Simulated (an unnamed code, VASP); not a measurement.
One calculation of Fe, two programs

```
Fe
1.0
     2.29824    0.00000    0.00000
     0.00000    2.29824    0.00000
     0.00000    0.00000    2.29824
Fe
1
Direct
  0.00000 0.00000 0.00000
```

Alike in both runs: task single point; functional LDA; k mesh 16 × 16 × 16; occupations fermi-dirac, width 0.1 eV; no spin polarisation.

|  | VASP | unnamed code |
| --- | --- | --- |
| version | VASP 6.6.1 | unnamed code |
| potentials or method | VASP PAW LDA potentials, release 64 (Fe), cutoff 520 eV | plane waves (420 eV) with PAW, scalar-relativistic |
| valence electrons in the cell | 8 | 16 |

VASP gave:

```
pressure (GPa) : -22.6
```

Problem. Estimate the unnamed code's values.

Solution. Pressure (GPa): -22.2.

LDA's correlation is that of Perdew and Zunger in VASP and of Perdew and Wang (1992) in the unnamed code. VASP's potentials hold 8 valence electrons a cell and the unnamed code's 16, so a difference there can come from the potentials and not from the codes.

Cost of the runs:

- unnamed code: 0.94 s of wall time on 2 threads of an Arm Neoverse V1.

Each time is that of a single run on a shared host, so it is rough. A run may also have computed things that aren't shown. The unnamed code was a development build.
